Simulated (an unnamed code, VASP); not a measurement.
**WSe3: VASP beside the unnamed code**

```
W Se
1.0
     5.12360    0.00000    0.00000
     0.00000    6.12075    0.00000
     0.00000    0.00000    5.58382
W Se
2 6
Direct
  0.50000 0.50000 0.33547
  0.00000 0.00000 0.66453
  0.00000 0.50000 0.66268
  0.50000 0.00000 0.33732
  0.00000 0.74853 0.16322
  0.50000 0.75147 0.83678
  0.00000 0.25147 0.16322
  0.50000 0.24853 0.83678
```

Change from the starting cell: species swapped into the InAu3 type (Pmmn, No. 59).

Alike in both runs: task single point; functional PBE; k mesh 4 × 4 × 4; occupations gaussian, width 0.1 eV; no spin polarisation.

|  | VASP | unnamed code |
| --- | --- | --- |
| version | VASP 6.6.1 | unnamed code |
| potentials or method | VASP PAW PBE potentials, release 64 (W_sv, Se) | scalar-relativistic, plane waves, PAW |
| plane-wave cutoff (eV) | 520 | 420 |
| valence electrons in the cell | 64 | 124 |

The unnamed code gave:

- gap on the k mesh at the Fermi level (eV): none
- pressure (GPa): -14.4
- traceless stress, the component that is largest in VASP (GPa): 4.92
- rms of the force components (eV/Å): 0.659

Problem. Which values does VASP return?

Solution. gap on the k mesh at the Fermi level (eV): none; pressure (GPa): -14.4; traceless stress, the component that is largest in VASP (GPa): 4.92; rms of the force components (eV/Å): 0.658.

Atom by atom the forces differ by 0.001 eV/Å (rms over components). A gap of «none» marks a metal or a gap that the smearing closes. VASP's potentials hold 64 valence electrons a cell and the unnamed code's 124, so a difference there can come from the potentials and not from the codes.

Spin-orbit coupling is off throughout.

Run times:

- unnamed code: 18 s of wall time on 1 thread of an Arm Neoverse V2, started by `dft run input.yaml --threads 1 --pin off --max-ram 2560MiB --backend cpu --events-out ev --progress --plain --runs-dir out`.

Each run was timed once on a shared host, so it is rough. A run may also have computed things that aren't shown. The unnamed code was a development build.
